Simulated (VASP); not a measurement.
## InAs: single point with PBEsol

Crystal: InAs.

```
In As
1.0
     0.00000    3.04389    3.04389
     3.04389    0.00000    3.04389
     3.04389    3.04389    0.00000
In As
1 1
Direct
  0.00000 0.00000 0.00000
  0.25000 0.25000 0.25000
```

- Program: VASP 6.6.1
- Task: single point
- Functional: PBEsol
- Potentials or basis: VASP PAW PBE potentials, release 64 (In_d, As)
- Cutoff: 500 eV
- k mesh: 4 × 4 × 4
- Occupations: gaussian, width 0.1 eV
- Spin: no spin polarisation

```yaml
Pressure: 0.6 GPa
Band_gap_on_the_k_mesh: zero (filled and empty bands touch)
```

Levels at points of the mesh, in eV from the Fermi level:
| k point | band 5 | band 6 | band 7 | band 8 | band 9 | band 10 | band 11 | band 12 | band 13 | band 14 |
| --- | --- | --- | --- | --- | --- | --- | --- | --- | --- | --- |
| (0.00, 0.00, 0.00) | -14.25 | -11.79 | -0.43 | -0.03 | -0.03 | -0.03 | 3.79 | 3.79 | 3.79 | 7.21 |
| (0.50, 0.00, 0.00) | -14.24 | -10.36 | -5.76 | -1.00 | -1.00 | 0.78 | 4.55 | 4.55 | 6.64 | 8.77 |
| (0.50, 0.50, 0.00) | -14.22 | -9.84 | -5.85 | -2.32 | -2.32 | 1.41 | 1.93 | 8.92 | 9.03 | 9.03 |

It took 12 s on 1 thread of Intel Xeon 8481C, with other jobs on the host, peak memory 0.17 GiB.

Caveat: the k points lie up to 0.45 Å⁻¹ apart; semilocal functionals underestimate gaps, and a narrow one can read as zero; the PAW data sets were made with another functional, which shifts forces and pressure a little; spin-orbit coupling is left out, which moves the levels of the heavy elements.
